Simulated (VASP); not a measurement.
Set up this calculation in VASP 6.6.1, as the native input.

```
Task                   : single point
Functional             : PBE
Potentials or basis    : VASP PAW PBE potentials, release 64 (Cs_sv, Cl)
Cutoff                 : 400 eV
k mesh                 : 1 × 1 × 1
Occupations            : fermi-dirac, width 0.1034 eV
Spin                   : no spin polarisation
Dipole correction      : no
Further INCAR settings : ALGO = Normal; EDIFF = 1e-06; NBANDS = 78
```

The structure of CsCl lies in POSCAR:

```
CsCl
1.0
    0.0000000000      0.0000000000     -8.3545124439
    0.0000000000     -8.3545124439      0.0000000000
   -8.3545124439      0.0000000000      0.0000000000
Cs Cl
8 8
Direct
    0.4739978576      0.4651752004      0.5057890605
    0.0266591260      0.5000336080      0.4939568919
    0.4960336139      0.0250230042      0.4824632230
    0.0333929720      0.0203209943      0.4832681772
    0.4761373003      0.5052589278      0.0099542613
    0.0090226689      0.5039796192      0.0236949794
    0.4851995885     -0.0672073929      0.0128766341
    0.0042997123      0.0055915890      0.0279397513
    0.2586152112      0.2659920630      0.2319071296
    0.7367875793      0.2771523791      0.2359960576
    0.2626414186      0.7560744020      0.2623177612
    0.7536412259      0.8133515924      0.2473475279
    0.2210212759      0.2875125288      0.7264579520
    0.7710004675      0.2316664213      0.7074576811
    0.2816255306      0.7247711989      0.7083852038
    0.7869173748      0.7668552825      0.7793394341
```

This cell differs from its parent crystal: dynamics (nvt langevin) at 1200 K, volume x 1.04, from the last frame before.

The input as run:

INCAR

```
ALGO = Normal ; EDIFF = 1E-6
ENCUT = 400 ; GGA = PE
GGA_COMPAT = False ; ISIF = 2
ISMEAR = -1 ; LASPH = True
LCHARG = True ; LELF = True
LREAL = False ; LVHAR = True
LWAVE = False ; NBANDS = 78
NELM = 120 ; PREC = Accurate
SIGMA = 0.1034
```

KPOINTS

```
k-points
0
Gamma
  1 1 1
```

Potentials or basis: VASP PAW PBE potentials, release 64 (Cs_sv, Cl).

Command:

```bash
$ cat potpaw_PBE.64/Cs_sv/POTCAR potpaw_PBE.64/Cl/POTCAR > POTCAR
$ mpirun -np 1 vasp_gam > vasp.out
```

It gave:

```json
{"Pressure": "2.2 GPa", "Largest force": "1.051 eV/Å"}
```

Caveat: the k points lie up to 0.75 Å⁻¹ apart; the atoms stand as in a frame of molecular dynamics; forces of over 1 eV/Å act on the atoms, so gaps and moduli don't describe the material at rest.

Run time: 26 s on 1 thread of Intel(R) Xeon(R) 6975P-C (Granite Rapids) (shared host), peak memory 0.36 GiB.
